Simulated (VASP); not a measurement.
# TaO (P6/mmm) in VASP: further runs

The runs below take TaO through single point, with PBE-based global hybrid with 10 % exact exchange.

All numbers are computed with VASP 6.6.1; they aren't measurements. Logs are shortened: lines on timing, memory, paths and dates and some standing lists are left out, and cuts for length are marked.

## 1. The cell of the first run

It takes space group P6/mmm (No. 191, hexagonal). The conventional cell has a = 3.066 Å, b = 3.066 Å, c = 3.855 Å, α = 90.00°, β = 90.00°, γ = 120.00°. Ta (site symmetry 6/mmm) has 2 O at 1.93 Å within 2.6 Å. O (site symmetry 6/mmm) has 2 Ta at 1.93 Å within 2.6 Å.

## 2. Single point, PBE-based global hybrid with 10 % exact exchange

POSCAR

```
TaO
1.0
    3.0661100000      0.0000000000      0.0000000000
   -1.5330600000      2.6553300000      0.0000000000
    0.0000000000      0.0000000000      3.8550200000
Ta O
1 1
Direct
    0.0000000000      0.0000000000      0.5000000000
    0.0000000000      0.0000000000      0.0000000000
```

INCAR.step1

```
SYSTEM = TaO
ALGO = Normal
EDIFF = 1E-5
ENCUT = 520
GGA = PE
GGA_COMPAT = .False.
ISIF = 2
ISMEAR = -1
LASPH = .True.
LCHARG = .False.
LREAL = .False.
LWAVE = .True.
NBANDS = 16
NELM = 120
PREC = Accurate
SIGMA = 0.05
```

INCAR.step2

```
SYSTEM = TaO
AEXX = 0.1
ALGO = Normal
EDIFF = 1E-6
ENCUT = 520
GGA = PE
GGA_COMPAT = .False.
ISIF = 2
ISMEAR = -1
ISTART = 1
LASPH = .True.
LCHARG = .False.
LHFCALC = .True.
LREAL = .False.
LWAVE = .False.
NBANDS = 16
NELM = 120
PREC = Accurate
PRECFOCK = Normal
SIGMA = 0.05
```

KPOINTS

```
k-points
0
Gamma
  6 6 4
  0 0 0
```

Potentials or basis: VASP PAW PBE potentials, release 64 (Ta_sv_GW, O).

Launch:

```console
$ cat potpaw_PBE.64/Ta_sv_GW/POTCAR potpaw_PBE.64/O/POTCAR > POTCAR
$ cp INCAR.step1 INCAR
$ mpirun -np 1 vasp_std > vasp.out
$ cp INCAR.step2 INCAR
$ mpirun -np 1 vasp_std > vasp.out
```

OUTCAR:

```text
SYSTEM = TaO
   AEXX = 0.1
   EDIFF = 1E-6
   ENCUT = 520
   GGA = PE
   ISIF = 2
   ISMEAR = -1
   ISTART = 1
   LASPH = .True.
   LHFCALC = .True.
   LREAL = .False.
   NELM = 120
   PREC = Accurate
   PRECFOCK = Normal

 ion  position               nearest neighbor table
   1  0.000  0.000  0.500-   2 1.93   2 1.93
   2  0.000  0.000  0.000-   1 1.93   1 1.93

  LATTYP: Found a hexagonal cell.
 ALAT       =     3.0661100000
 C/A-ratio  =     1.2572999664

  Lattice vectors:

 A1 = (   3.0661100000,   0.0000000000,   0.0000000000)
 A2 = (  -1.5330600000,   2.6553300000,   0.0000000000)
 A3 = (   0.0000000000,   0.0000000000,   3.8550200000)

Analysis of symmetry for initial positions (statically):
=====================================================================
 Subroutine PRICEL returns:
 Original cell was already a primitive cell.

 Routine SETGRP: Setting up the symmetry group for a
 hexagonal supercell.

 Subroutine GETGRP returns: Found 24 space group operations
 (whereof 24 operations were pure point group operations)
 out of a pool of 24 trial point group operations.

The static configuration has the point symmetry D_6h.

Analysis of symmetry for dynamics (positions and initial velocities):
=====================================================================
 Subroutine PRICEL returns:
 Original cell was already a primitive cell.

 Routine SETGRP: Setting up the symmetry group for a
 hexagonal supercell.

 Subroutine GETGRP returns: Found 24 space group operations
 (whereof 24 operations were pure point group operations)
 out of a pool of 24 trial point group operations.

The dynamic configuration has the point symmetry D_6h.

 Subroutine INISYM returns: Found 24 space group operations
 (whereof 24 operations are pure point group operations),
 and found     1 'primitive' translations

----------------------------------------------------------------------------------------

                                     Primitive cell

  volume of cell :      31.3858

  direct lattice vectors                    reciprocal lattice vectors
     3.066110000  0.000000000  0.000000000     0.326146159  0.188301127  0.000000000
    -1.533060000  2.655330000  0.000000000     0.000000000  0.376601025  0.000000000
     0.000000000  0.000000000  3.855020000     0.000000000  0.000000000  0.259402026

  length of vectors
     3.066110000  3.066113235  3.855020000     0.376601423  0.376601025  0.259402026

  position of ions in fractional coordinates (direct lattice)
     0.000000000  0.000000000  0.500000000
     0.000000000  0.000000000  0.000000000

  ion indices of the primitive-cell ions
   primitive index   ion index
                 1           1
                 2           2

----------------------------------------------------------------------------------------

 KPOINTS: k-points

Automatic generation of k-mesh.
 Grid dimensions read from file:
 generate k-points for:    6    6    4

 Generating k-lattice:

  Cartesian coordinates                     Fractional coordinates (reciprocal lattice)
     0.054357693  0.031383521  0.000000000     0.166666667 -0.000000000  0.000000000
     0.000000000  0.062766838  0.000000000     0.000000000  0.166666667  0.000000000
     0.000000000  0.000000000  0.064850507     0.000000000  0.000000000  0.250000000

  Length of vectors
     0.062766904  0.062766838  0.064850507

  Shift w.r.t. Gamma in fractional coordinates (k-lattice)
     0.000000000  0.000000000  0.000000000

 Subroutine IBZKPT returns following result:
 ===========================================

 Found     21 irreducible k-points:

 Following reciprocal coordinates:
            Coordinates               Weight
  0.000000  0.000000  0.000000      1.000000
  0.166667  0.000000  0.000000      6.000000
  0.333333 -0.000000  0.000000      6.000000
  0.500000  0.000000  0.000000      3.000000
  0.166667  0.166667  0.000000      6.000000
  0.333333  0.166667  0.000000     12.000000
[... 13 lines left out ...]
  0.333333  0.166667  0.500000     12.000000
  0.333333  0.333333  0.500000      2.000000
   k-points           NKPTS =     21   k-points in BZ     NKDIM =    144   number of bands    NBANDS=     16
   number of dos      NEDOS =    301   number of ions     NIONS =      2
   total plane-waves  NPLWV =  17280
   dimension x,y,z NGX =    24 NGY =   24 NGZ =   30
   dimension x,y,z NGXF=    48 NGYF=   48 NGZF=   60
   ions per type =               1   1
   NGX,Y,Z   is equivalent  to a cutoff of  13.01, 13.01, 12.94 a.u.
   NGXF,Y,Z  is equivalent  to a cutoff of  26.03, 26.03, 25.87 a.u.
 SYSTEM =  TaO
   PREC   = accura    normal or accurate (medium, high low for compatibility)
   ISTART =      1    job   : 0-new  1-cont  2-samecut
   ICHARG =      0    charge: 1-file 2-atom 10-const
   ISPIN  =      1    spin polarized calculation?
   LNONCOLLINEAR =      F non collinear calculations
   LSORBIT =      F    spin-orbit coupling
   LASPH  =      T    aspherical Exc in radial PAW
   ENCUT  =  520.0 eV  38.22 Ry    6.18 a.u.   5.70  5.70  7.17*2*pi/ulx,y,z
   NELM   =    120;   NELMIN=  2; NELMDL=  0     # of ELM steps
   EDIFF  = 0.1E-05   stopping-criterion for ELM
   LREAL  =      F    real-space projection
   EDIFFG = 0.1E-04   stopping-criterion for IOM
   NSW    =      0    number of steps for IOM
   IBRION =     -1    ionic relax: 0-MD 1-quasi-New 2-CG
   NFREE  =      0    steps in history (QN), initial steepest desc. (CG)
   ISIF   =      2    stress and relaxation
   ISYM   =      3    0-nonsym 1-usesym 2-fastsym
   POTIM  = 0.5000    time-step for ionic-motion
   TEBEG  =    0.0;   TEEND  =   0.0 temperature during run
   PSTRESS=    0.0 pullay stress
   NELECT =      19.0000    total number of electrons
   NUPDOWN=      -1.0000    fix difference up-down
   EMIN   =  10.00;   EMAX   =-10.00  energy-range for DOS
   EFERMI =   0.00;   METHOD = LEGACY
   ISMEAR =    -1;   SIGMA  =   0.05  broadening in eV -4-tet -1-fermi 0-gaus
   EFERMI_NEDOS =   21; number of points for ismear=-14 and -15
   IALGO  =     38    algorithm
   IMIX   =      1    mixing-type and parameters
     AMIX     =   0.40;   BMIX     =  1.00
     AMIX_MAG =   1.60;   BMIX_MAG =  1.00
  volume/ion in A,a.u.               =      15.69       105.90
  Fermi-wavevector in a.u.,A,eV,Ry     =   1.384889  2.617061 26.094865  1.917919
  Thomas-Fermi vector in A             =   2.509351
   LORBIT       =      0    0 simple, 1 ext, 2 COOP (PROOUT), +10 PAW based schemes
   GGA     = PE    functional components
   LHFCALC =     T    Hartree Fock is set to
   PRECFOCK=normal    Normal, Fast or Accurate (Low or Medium for compatibility)
   ENCUT4O =  -1.0   cutoff for four orbital integrals eV
   NKREDX  =     1    reduce k-point grid by
   NKREDY  =     1    reduce k-point grid by
   NKREDZ  =     1    reduce k-point grid by
   AEXX    =    0.1000 exact exchange contribution
   HFSCREEN=    0.0000 screening length (either q_TF or 0.3 A-1)
   HFSCREENC=   0.0000 screening length for correlation (either q_TF or 0.3 A-1)
   ENCUTFOCK=  -1.0 apply spherical cutoff to Coloumb kernel
   IVDW    =     0    specifies the selected vdW correction
   LEPSILON=     F    determine dielectric tensor
   LRPA    =     F    only Hartree local field effects (RPA)
 non-spin polarized calculation
  energy-cutoff  :      520.00
  volume of cell :       31.39
 maximum number of plane-waves:       856
 NGX is ok and might be reduce to    24

 number of electron      19.0000006 magnetization

 Free energy of the ion-electron system (eV)
  ---------------------------------------------------
  ext. energy  EPLUGINS =         0.00000000
  ---------------------------------------------------
  free energy    TOTEN  =       -23.95604200 eV

  energy without entropy =      -23.95264871  energy(sigma->0) =      -23.95434536

 E-fermi :   6.7222     XC(G=0): -10.2918

 val. band max:        6.4973148719   @ k =   0.3333   0.3333   0.0000
 cond. band min:       6.8385889730   @ k =   0.3333  -0.0000   0.0000
 fundamental gap:      0.3412741011
 Fermi energy:         6.7221582367

 k-point     1 :       0.0000    0.0000    0.0000
  band No.  band energies     occupation
      1     -63.5041      2.00000
      2     -29.6500      2.00000
      3     -28.9731      2.00000
      4     -28.9731      2.00000
      5     -14.1141      2.00000
      6       0.7091      2.00000
[... 8 lines left out ...]
     15      14.8540      0.00000
     16      18.3963      0.00000

 k-point     2 :       0.1667    0.0000    0.0000
  band No.  band energies     occupation
      1     -63.4934      2.00000
      2     -29.6295      2.00000
      3     -29.1332      2.00000
      4     -29.0096      2.00000
      5     -14.0034      2.00000
      6       1.2984      2.00000
[... 8 lines left out ...]
     15      16.8212      0.00000
     16      19.0316      0.00000

 k-point     3 :       0.3333   -0.0000    0.0000
  band No.  band energies     occupation
      1     -63.4717      2.00000
      2     -29.5888      2.00000
      3     -29.4447      2.00000
      4     -29.0825      2.00000
      5     -13.7755      2.00000
      6       1.3754      2.00000
[... 8 lines left out ...]
     15      19.2092      0.00000
     16      19.2789      0.00000

 k-point     4 :       0.5000    0.0000    0.0000
  band No.  band energies     occupation
      1     -63.4608      2.00000
      2     -29.5945      2.00000
      3     -29.5675      2.00000
      4     -29.1184      2.00000
      5     -13.6577      2.00000
      6       1.1124      2.00000
[... 8 lines left out ...]
     15      16.8647      0.00000
     16      19.7028      0.00000
[... 267 lines left out ...]
 k-point    19 :       0.1667    0.1667    0.5000
  band No.  band energies     occupation
      1     -63.4758      2.00000
      2     -29.7676      2.00000
      3     -29.3292      2.00000
      4     -29.0889      2.00000
      5     -12.2051      2.00000
      6      -1.6660      2.00000
[... 8 lines left out ...]
     15      18.4549      0.00000
     16      19.3506      0.00000

 k-point    20 :       0.3333    0.1667    0.5000
  band No.  band energies     occupation
      1     -63.4595      2.00000
      2     -29.7321      2.00000
      3     -29.5079      2.00000
      4     -29.1944      2.00000
      5     -12.0421      2.00000
      6      -1.5088      2.00000
[... 8 lines left out ...]
     15      16.9734      0.00000
     16      19.8782      0.00000

 k-point    21 :       0.3333    0.3333    0.5000
  band No.  band energies     occupation
      1     -63.4540      2.00000
      2     -29.7202      2.00000
      3     -29.4005      2.00000
      4     -29.4005      2.00000
      5     -11.9868      2.00000
      6      -1.4579      2.00000
[... 8 lines left out ...]
     15      16.8872      0.00000
     16      19.5654      0.00000

------------------------ aborting loop because EDIFF is reached ----------------------------------------

  FORCE on cell =-STRESS in cart. coord.  units (eV):
  Direction    XX          YY          ZZ          XY          YZ          ZX
  --------------------------------------------------------------------------------------
  -------------------------------------------------------------------------------------
  Total       -0.7710748     -0.7710753     -0.9144339      0.0000015     -0.0000000      0.0000000
  in kB      -39.3617340    -39.3617592    -46.6799114      0.0000741     -0.0000000      0.0000000
  external PRESSURE =     -41.8011349 kB  Pullay stress =       0.0000000 kB

 VOLUME and BASIS-vectors are now :
 -----------------------------------------------------------------------------
  energy-cutoff  :      520.00
  volume of cell :       31.39
      direct lattice vectors                 reciprocal lattice vectors
     3.066110000  0.000000000  0.000000000     0.326146159  0.188301127  0.000000000
    -1.533060000  2.655330000  0.000000000     0.000000000  0.376601025  0.000000000
     0.000000000  0.000000000  3.855020000     0.000000000  0.000000000  0.259402026

 POSITION                                       TOTAL-FORCE (eV/Angst)
 -----------------------------------------------------------------------------------
      0.00000      0.00000      1.92751         0.000000      0.000000      0.000000
      0.00000      0.00000      0.00000         0.000000      0.000000      0.000000
 -----------------------------------------------------------------------------------
    total drift:                                0.000001      0.000000      0.000000

  FREE ENERGIE OF THE ION-ELECTRON SYSTEM (eV)
  ---------------------------------------------------
  free  energy   TOTEN  =       -23.9560419969 eV

  energy  without entropy=      -23.9526487132  energy(sigma->0) =      -23.95434536
```

Wall time 18 min (1 thread of AMD EPYC 7R13 (Zen 3), shared host); peak memory 0.15 GiB.

What came out:

| Quantity | Value |
| --- | --- |
| Free energy | -23.9560 eV |
| Pressure | -4.2 GPa |
| Band gap on the k mesh | zero (an odd number of electrons rules out a gap without spin polarisation) |

Caveat: the k points lie up to 0.41 Å⁻¹ apart, too coarse for converged energies and pressures of a metal; the PAW data sets were made with another functional, which shifts forces and pressure a little; spin-orbit coupling is left out, which moves the levels of the heavy elements; an odd number of electrons without spin polarisation forces a metal; a magnetic or distorted state may lie lower.

## 3. Single point, PBE-based global hybrid with 10 % exact exchange

POSCAR is that of step 2.

INCAR.step1 is that of step 2.

INCAR.step2 is that of step 2.

KPOINTS is that of step 2.

Potentials or basis: VASP PAW PBE potentials, release 64 (Ta_sv_GW, O).

Launch:

```console
$ cat potpaw_PBE.64/Ta_sv_GW/POTCAR potpaw_PBE.64/O/POTCAR > POTCAR
$ cp INCAR.step1 INCAR
$ mpirun -np 1 vasp_std > vasp.out
$ cp INCAR.step2 INCAR
$ mpirun -np 1 vasp_std > vasp.out
```

OUTCAR:

```text
SYSTEM = TaO
   AEXX = 0.1
   EDIFF = 1E-6
   ENCUT = 520
   GGA = PE
   ISIF = 2
   ISMEAR = -1
   ISTART = 1
   LASPH = .True.
   LHFCALC = .True.
   LREAL = .False.
   NELM = 120
   PREC = Accurate
   PRECFOCK = Normal

 ion  position               nearest neighbor table
   1  0.000  0.000  0.500-   2 1.93   2 1.93
   2  0.000  0.000  0.000-   1 1.93   1 1.93

  LATTYP: Found a hexagonal cell.
 ALAT       =     3.0661100000
 C/A-ratio  =     1.2572999664

  Lattice vectors:

 A1 = (   3.0661100000,   0.0000000000,   0.0000000000)
 A2 = (  -1.5330600000,   2.6553300000,   0.0000000000)
 A3 = (   0.0000000000,   0.0000000000,   3.8550200000)

Analysis of symmetry for initial positions (statically):
=====================================================================
 Subroutine PRICEL returns:
 Original cell was already a primitive cell.

 Routine SETGRP: Setting up the symmetry group for a
 hexagonal supercell.

[... 164 lines left out ...]
  ext. energy  EPLUGINS =         0.00000000
  ---------------------------------------------------
  free energy    TOTEN  =       -23.95604200 eV

  energy without entropy =      -23.95264871  energy(sigma->0) =      -23.95434536

 E-fermi :   6.7222     XC(G=0): -10.2918

 val. band max:        6.4973148719   @ k =   0.3333   0.3333   0.0000
 cond. band min:       6.8385889730   @ k =   0.3333  -0.0000   0.0000
 fundamental gap:      0.3412741011
 Fermi energy:         6.7221582367

 k-point     1 :       0.0000    0.0000    0.0000
  band No.  band energies     occupation
      1     -63.5041      2.00000
      2     -29.6500      2.00000
      3     -28.9731      2.00000
      4     -28.9731      2.00000
      5     -14.1141      2.00000
      6       0.7091      2.00000
[... 376 lines left out ...]
      3     -29.4005      2.00000
      4     -29.4005      2.00000
      5     -11.9868      2.00000
      6      -1.4579      2.00000
[... 8 lines left out ...]
     15      16.8872      0.00000
     16      19.5654      0.00000

------------------------ aborting loop because EDIFF is reached ----------------------------------------

  FORCE on cell =-STRESS in cart. coord.  units (eV):
  Direction    XX          YY          ZZ          XY          YZ          ZX
  --------------------------------------------------------------------------------------
  -------------------------------------------------------------------------------------
  Total       -0.7710748     -0.7710753     -0.9144339      0.0000015     -0.0000000      0.0000000
  in kB      -39.3617340    -39.3617592    -46.6799114      0.0000741     -0.0000000      0.0000000
  external PRESSURE =     -41.8011349 kB  Pullay stress =       0.0000000 kB

 VOLUME and BASIS-vectors are now :
 -----------------------------------------------------------------------------
  energy-cutoff  :      520.00
  volume of cell :       31.39
      direct lattice vectors                 reciprocal lattice vectors
     3.066110000  0.000000000  0.000000000     0.326146159  0.188301127  0.000000000
    -1.533060000  2.655330000  0.000000000     0.000000000  0.376601025  0.000000000
     0.000000000  0.000000000  3.855020000     0.000000000  0.000000000  0.259402026

 POSITION                                       TOTAL-FORCE (eV/Angst)
 -----------------------------------------------------------------------------------
      0.00000      0.00000      1.92751         0.000000      0.000000      0.000000
      0.00000      0.00000      0.00000         0.000000      0.000000      0.000000
 -----------------------------------------------------------------------------------
    total drift:                                0.000001      0.000000      0.000000

  FREE ENERGIE OF THE ION-ELECTRON SYSTEM (eV)
  ---------------------------------------------------
  free  energy   TOTEN  =       -23.9560419969 eV

  energy  without entropy=      -23.9526487132  energy(sigma->0) =      -23.95434536
```

OUTCAR.step1:

```text
SYSTEM = TaO
   EDIFF = 1E-5
   ENCUT = 520
   GGA = PE
   ISIF = 2
   ISMEAR = -1
   LASPH = .True.
[... 615 lines left out ...]
      0.00000      0.00000      1.92751        -0.000000      0.000000      0.000000
      0.00000      0.00000      0.00000         0.000000      0.000000      0.000000
 -----------------------------------------------------------------------------------
    total drift:                               -0.000000      0.000000      0.000000

  FREE ENERGIE OF THE ION-ELECTRON SYSTEM (eV)
  ---------------------------------------------------
  free  energy   TOTEN  =       -22.0341093259 eV

  energy  without entropy=      -22.0220774861  energy(sigma->0) =      -22.02809341
```

Wall time 15 min (1 thread of AMD EPYC 9R45 (Zen 5), shared host); peak memory 0.15 GiB.

Results:

| Property | Result |
| --- | --- |
| Free energy | -23.9560 eV |
| Pressure | -4.2 GPa |
| Band gap on the k mesh | zero (an odd number of electrons rules out a gap without spin polarisation) |

Caveat: the k points lie up to 0.41 Å⁻¹ apart, too coarse for converged energies and pressures of a metal; the PAW data sets were made with another functional, which shifts forces and pressure a little; spin-orbit coupling is left out, which moves the levels of the heavy elements; an odd number of electrons without spin polarisation forces a metal; a magnetic or distorted state may lie lower.

The gap in the log of VASP goes by the Fermi energy; the results here count the filled bands.